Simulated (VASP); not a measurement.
Crystal: Ge3P5.

```
Ge P
1.0
     5.32000    0.00000    0.00000
     0.00000    5.32000    0.00000
     0.00000    0.00000    5.32000
Ge P
3 5
Cartesian
  0.0000 2.6600 2.6600
  2.6600 0.0000 2.6600
  2.6600 2.6600 0.0000
  2.6600 2.6600 2.6600
  2.6600 0.0000 0.0000
  0.0000 0.0000 0.0000
  0.0000 2.6600 0.0000
  0.0000 0.0000 2.6600
```

| Item | Value |
| --- | --- |
| Program | VASP 6.6.1 |
| Task | relaxation of cell and atoms |
| Functional | PBE |
| Potentials or basis | VASP PAW PBE potentials, release 64 (Ge_d, P) |
| Cutoff | 600 eV |
| k mesh | 3 × 3 × 3 |
| Occupations | gaussian, width 0.2 eV |
| Spin | no spin polarisation |

At the start: pressure -7.3 GPa; volume 18.82 Å³/atom.

Q: How do energy, volume and symmetry change on relaxing?

A: Over 3 steps the energy falls by 44.8 meV/atom and the volume is 17.03 Å³/atom (-9.5 %); space group Pm-3m (No. 221, to 0.1 Å) before and after.

The path:
```csv
step,energy change (eV),largest force (eV/Å),pressure (GPa),volume (Å³)
1,0.0000,0.0000,-7.33,150.57
2,-0.3274,0.0000,2.74,132.56
3,-0.3586,0.0000,0.06,136.27
```

Final structure:
```
Ge P
1.0
     5.14602    0.00000    0.00000
     0.00000    5.14602    0.00000
     0.00000    0.00000    5.14602
Ge P
3 5
Direct
  0.00000 0.50000 0.50000
  0.50000 0.00000 0.50000
  0.50000 0.50000 0.00000
  0.50000 0.50000 0.50000
  0.50000 0.00000 0.00000
  0.00000 0.00000 0.00000
  0.00000 0.50000 0.00000
  0.00000 0.00000 0.50000
```

Caveat: the k points lie up to 0.41 Å⁻¹ apart in the final cell, too coarse for converged energies and pressures of a metal; an odd number of electrons without spin polarisation forces a metal; a magnetic or distorted state may lie lower.

Run time: the PBE cell relaxation behind this (8 atoms in its input) took 51 s (wall time) on one MPI rank of Intel Xeon 6975P-C (Granite Rapids). Command: `mpirun -np 1 vasp_std > vasp.out`. The host was shared with other jobs, which can slow a run.
